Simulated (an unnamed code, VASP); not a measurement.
**One calculation of Na2ZrS2, two programs**

```
Na Zr S
1.0
    -2.43322    2.43322    4.07863
     2.43322   -2.43322    4.07863
     2.43322    2.43322   -4.07863
Na Zr S
2 1 2
Direct
  0.35878 0.35878 0.00000
  0.64122 0.64122 0.00000
  0.00000 0.00000 0.00000
  0.75000 0.25000 0.50000
  0.25000 0.75000 0.50000
```

Change from the starting cell: species swapped into the BaB2Rh2 type (I4/mmm, No. 139).

Alike in both runs: functional PBE; k mesh 6 × 6 × 6; occupations gaussian, width 0.1 eV; no spin polarisation.

The unnamed code relaxed the structure, and its values are those at the end. VASP's run is a single point on that final structure, the one shown.

|  | VASP | unnamed code |
| --- | --- | --- |
| version | VASP 6.6.1 | unnamed code |
| potentials or method | VASP PAW PBE potentials, release 64 (Na_pv, Zr_sv, S) | scalar-relativistic, plane waves, PAW |
| plane-wave cutoff (eV) | 520 | 420 |
| valence electrons in the cell | 38 | 42 |

VASP gave:

* gap on the k mesh at the Fermi level (eV): none
* pressure (GPa): 0.2

Q: Which values does the unnamed code return?

A: gap on the k mesh at the Fermi level (eV): none; pressure (GPa): 0.1.

A gap of «none» marks a metal or a gap that the smearing closes. VASP's potentials hold 38 valence electrons a cell and the unnamed code's 42, so a difference there can come from the potentials and not from the codes.

Time and hardware:

- unnamed code: 116 s of wall time on 1 thread of an Arm Neoverse N1, started by `dft run input.yaml --threads 1 --pin off --max-ram 2560MiB --backend cpu --events-out ev --progress --plain --runs-dir out`.

Each run was timed once on a host shared with other jobs, which can slow it. The unnamed code's time covers its whole relaxation, of 11 steps. The unnamed code was a development build. These times show the scale of the cost.
